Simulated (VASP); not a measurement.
**TiO2: single point with r2SCAN+U**

Crystal: TiO2.

```
Ti O
1.0
     4.64750    0.00000    0.00000
     0.00000    5.61937    0.00000
     0.00000    0.00000    4.88780
Ti O
4 8
Direct
  0.50000 0.67086 0.75000
  0.00000 0.82914 0.25000
  0.50000 0.32914 0.25000
  0.00000 0.17086 0.75000
  0.72716 0.61661 0.08163
  0.22716 0.88339 0.91837
  0.77284 0.88339 0.58163
  0.27284 0.61661 0.41837
  0.72716 0.38339 0.58163
  0.22716 0.11661 0.41837
  0.77284 0.11661 0.08163
  0.27284 0.38339 0.91837
```

This cell differs from its parent crystal: biaxial strain in the a-b plane: +2.0 %.

```yaml
Program: VASP 6.6.1
Task: single point
Functional: r2SCAN
Potentials_or_basis: VASP PAW PBE potentials, release 64 (Ti_sv, O)
Cutoff: 520 eV
k_mesh: 6 × 4 × 6
Occupations: gaussian, width 0.02 eV
Spin: no spin polarisation
Hubbard_terms: Ti d U = 4.0 eV
Dipole_correction: no
Further_INCAR_settings: ALGO = Normal; EDIFF = 1e-06; NBANDS = 60
```

```json
{
  "Pressure": "-0.7 GPa",
  "Largest force": "0.223 eV/Å",
  "Band gap on the k mesh": "3.43 eV"
}
```

Forces on the atoms (eV/Å):
```
Ti   0.000 -0.223  0.000
Ti   0.000  0.223  0.000
Ti   0.000  0.223  0.000
Ti   0.000 -0.223  0.000
O   -0.008 -0.114  0.060
O   -0.008  0.114 -0.060
O    0.008  0.114  0.060
O    0.008 -0.114 -0.060
O   -0.008  0.114  0.060
O   -0.008 -0.114 -0.060
O    0.008 -0.114  0.060
O    0.008  0.114 -0.060
```

Stress tensor (GPa, compression positive):
```
-2.49  0.00  0.00
 0.00 -3.81  0.00
 0.00  0.00  4.09
```

Levels at points of the mesh, in eV from the valence-band top:
```tsv
k point	band 45	band 46	band 47	band 48	band 49	band 50	band 51	band 52
(0.00, 0.00, 0.00)	-0.46	-0.26	-0.01	0.00	3.44	3.51	3.60	3.61
(0.50, 0.00, 0.00)	-0.37	-0.37	-0.17	-0.17	3.88	3.88	4.10	4.10
(0.00, 0.50, 0.00)	-1.11	-1.11	-0.10	-0.10	3.72	3.72	4.00	4.00
(0.50, 0.50, 0.00)	-0.49	-0.49	-0.31	-0.31	3.73	3.73	3.82	3.82
(0.00, 0.00, 0.50)	-0.37	-0.37	-0.28	-0.28	3.43	3.43	3.89	3.89
(0.50, 0.00, 0.50)	-0.49	-0.49	-0.49	-0.49	3.75	3.75	3.75	3.75
(0.00, 0.50, 0.50)	-0.39	-0.39	-0.39	-0.39	3.76	3.76	3.76	3.76
(0.50, 0.50, 0.50)	-0.72	-0.72	-0.72	-0.72	3.72	3.72	3.72	3.72
```

Eigenvalues of the final occupation matrices:
```csv
site,spin,trace,eigenvalues
site 1 d,1,0.75,0.08 0.08 0.10 0.23 0.25
site 1 d,2,0.75,0.08 0.08 0.10 0.23 0.25
site 2 d,1,0.75,0.08 0.08 0.10 0.23 0.25
site 2 d,2,0.75,0.08 0.08 0.10 0.23 0.25
site 3 d,1,0.75,0.08 0.08 0.10 0.23 0.25
site 3 d,2,0.75,0.08 0.08 0.10 0.23 0.25
site 4 d,1,0.75,0.08 0.08 0.10 0.23 0.25
site 4 d,2,0.75,0.08 0.08 0.10 0.23 0.25
```

It took 13 min on 4 MPI ranks on Oxide Virtual Turin-like Processor, with other jobs on the host, peak memory 0.39 GiB a rank.

Caveat: the cell differs from its parent crystal (biaxial strain in the a-b plane: +2.0 %); the stress differs along the axes, from -4 to 4 GPa; the PAW data sets were made with another functional, which shifts forces and pressure a little. A k mesh can miss the band edges.
